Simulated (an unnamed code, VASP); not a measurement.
## One calculation of Al, two programs

File INCAR:

```
PREC = Accurate ; ENCUT = 600
EDIFF = 1E-6 ; ISMEAR = -1
SIGMA = 0.05 ; LREAL = F
LASPH = T ; NELM = 60
ALGO = Normal ; ISIF = 3
LWAVE = F ; LCHARG = F
GGA = PE ; IBRION = 2
NSW = 100 ; EDIFFG = -0.005
```

File KPOINTS:

```
Automatic mesh
0
Gamma
  17 17 17
```

File POSCAR:

```
Al
1.0
    0.0000000000      1.8704843161      1.8704843161
    1.8704843161      0.0000000000      1.8704843161
    1.8704843161      1.8704843161      0.0000000000
Al
1
Direct
    0.0000000000      0.0000000000      0.0000000000
```

Input for the unnamed code:

```yaml
crystal:
  lattice:
    - [0.0, 1.8704843161, 1.8704843161]
    - [1.8704843161, 0.0, 1.8704843161]
    - [1.8704843161, 1.8704843161, 0.0]
  atoms:
    - { symbol: Al, position: [0.0, 0.0, 0.0] }
kpoints:
  mp_grid: { grid: [17, 17, 17] }
scf:
  occupations: { method: fermi_dirac, width: 0.05 }
hamiltonian:
  xc: pbe
  pseudopotentials: { kind: paw }
output:
  forces: true
  stress: true
relax:
  f_tol: 0.005
  max_steps: 80
  cell: {}
```

Alike in both runs: task relaxation of cell and atoms; functional PBE; k mesh 17 × 17 × 17; occupations fermi-dirac, width 0.05 eV; no spin polarisation.

|  | VASP | unnamed code |
| --- | --- | --- |
| version | VASP 6.6.1 | unnamed code |
| potentials or method | VASP PAW PBE potentials, release 64 (Al) | PAW with the unnamed code's default frozen-core files, scalar-relativistic |
| plane-wave cutoff (eV) | 600 | 420 |
| valence electrons in the cell | 3 | 3 |

VASP gave:

```
relaxed volume (Å³/atom)                                     : 16.48
relaxed cell length with the largest relative difference (Å) : 2.856
```

Problem. Estimate the unnamed code's values.

Solution. Relaxed volume (Å³/atom): 16.49; relaxed cell length with the largest relative difference (Å): 2.857.

Noted on VASP's run: the volume moved by over 15 %.
